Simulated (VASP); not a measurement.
CdTe, 2 atoms in the cell. The cell holds a slab with vacuum, 2 atoms: a = 4.690 Å, b = 4.690 Å, c = 28.000 Å, α = 90.00°, β = 90.00°, γ = 120.00°. 

* Program: VASP 6.6.1
* Task: single point
* Functional: PBE
* Dispersion: D3(BJ)
* Potentials or basis: VASP PAW PBE potentials, release 64 (Cd, Te)
* Cutoff: 400 eV
* k mesh: 9 × 9 × 1
* Occupations: gaussian, width 0.02 eV
* Spin: no spin polarisation
* Dipole correction: yes
* Further INCAR settings: ALGO = Normal; EDIFF = 1e-06; NBANDS = 16; NELMDL = -8

Potentials or basis: VASP PAW PBE potentials, release 64 (Cd, Te).

The run is started by

```bash
$ cat potpaw_PBE.64/Cd/POTCAR potpaw_PBE.64/Te/POTCAR > POTCAR
$ mpirun -np 1 vasp_std > vasp.out
```

Hardware: 1 thread of Intel Xeon 8481C (shared host).

Question: How long does it take, and how much memory?

Answer: Wall time 87 s on 1 thread of Intel Xeon 8481C, with other jobs on the host, peak memory 0.49 GiB. Counts: scf iterations 17, k points 12.
